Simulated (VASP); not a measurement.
Input of a VASP 6.6.1 run:

The input INCAR:

```
PREC     = Accurate       # precision mode
ENCUT    = 520            # plane-wave cutoff, eV
EDIFF    = 1E-6           # SCF threshold, eV
ISMEAR   = -1             # smearing method
SIGMA    = 0.08           # smearing width, eV
LREAL    = False          # projectors in reciprocal space
LASPH    = True           # aspherical terms in the spheres
NELM     = 80             # most SCF steps
ALGO     = Normal         # electronic algorithm
ISIF     = 2              # what is computed and relaxed
LWAVE    = False          # write WAVECAR
LCHARG   = False          # write CHGCAR
NBANDS   = 18             # bands
```

KPOINTS

```
Automatic mesh
0
Gamma
  16 16 9
```

File POSCAR:

```
Ta
1.0
    2.7629209769      0.0000000000      0.0000000000
   -1.3814604885      2.3927597547      0.0000000000
    0.0000000000      0.0000000000      4.9006176414
Ta
2
Direct
    0.3333333333      0.6666666667      0.2500000000
    0.6666666667      0.3333333333      0.7500000000
```

Potentials or basis: VASP PAW LDA potentials, release 64 (Ta_pv).

The run is started by

```bash
$ cat potpaw_LDA.64/Ta_pv/POTCAR > POTCAR
$ mpirun -np 1 vasp_std > vasp.out
```

Question: Estimate the pressure.

Answer: 22.5 GPa.

Question: What does it give for the band gap on the k mesh?

Answer: Zero (bands 11 and 12 overlap by 2.61 eV).

Stress tensor (GPa, compression positive):
```
22.55  0.00  0.00
 0.00 22.55  0.00
 0.00  0.00 22.41
```

Caveat: the cell stands under pressure; spin-orbit coupling is left out, which moves the levels of the heavy elements.

Timing: the LDA single point behind this (2 atoms in its input) took 24 s of wall time on one MPI rank of Intel Xeon 6975P-C (Granite Rapids). The host was shared, so the time is rough.
